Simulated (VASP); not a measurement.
A run of VASP 6.6.1:

INCAR

```
PREC = Accurate
ENCUT = 400
EDIFF = 1E-6
ISMEAR = 0
SIGMA = 0.05
LREAL = False
LASPH = True
NELM = 120
ALGO = Normal
ISIF = 2
LWAVE = False
LCHARG = False
LDIPOL = True
IDIPOL = 3
DIPOL = 0.5 0.5 0.438
GGA = PE
NBANDS = 20
GGA_COMPAT = False
NELMDL = -8
```

The input KPOINTS:

```
regular mesh
0
Gamma
  12 12 1
```

File POSCAR:

```
WSe2
1.0
    3.3201999822      0.0000000000      0.0000000000
   -1.6600999911      2.8753775302      0.0000000000
    0.0000000000      0.0000000000     30.4925200017
Se W
2 1
Direct
    0.3333333333      0.6666666667      0.3826523157
    0.3333333333      0.6666666667      0.4927269576
    0.6666666667      0.3333333333      0.4376896366
```

Potentials or basis: VASP PAW PBE potentials, release 64 (Se, W_sv).

Run with:

```sh
$ cat potpaw_PBE.64/Se/POTCAR potpaw_PBE.64/W_sv/POTCAR > POTCAR
$ mpirun -np 1 vasp_std > vasp.out
```

Hardware: 1 thread of Intel Xeon 8481C (shared host).

Q: Estimate the wall time of this run.

A: It took 3.7 min on 1 thread of Intel Xeon 8481C, on a shared host, peak memory 0.35 GiB. Counts: scf iterations 25, k points 19.
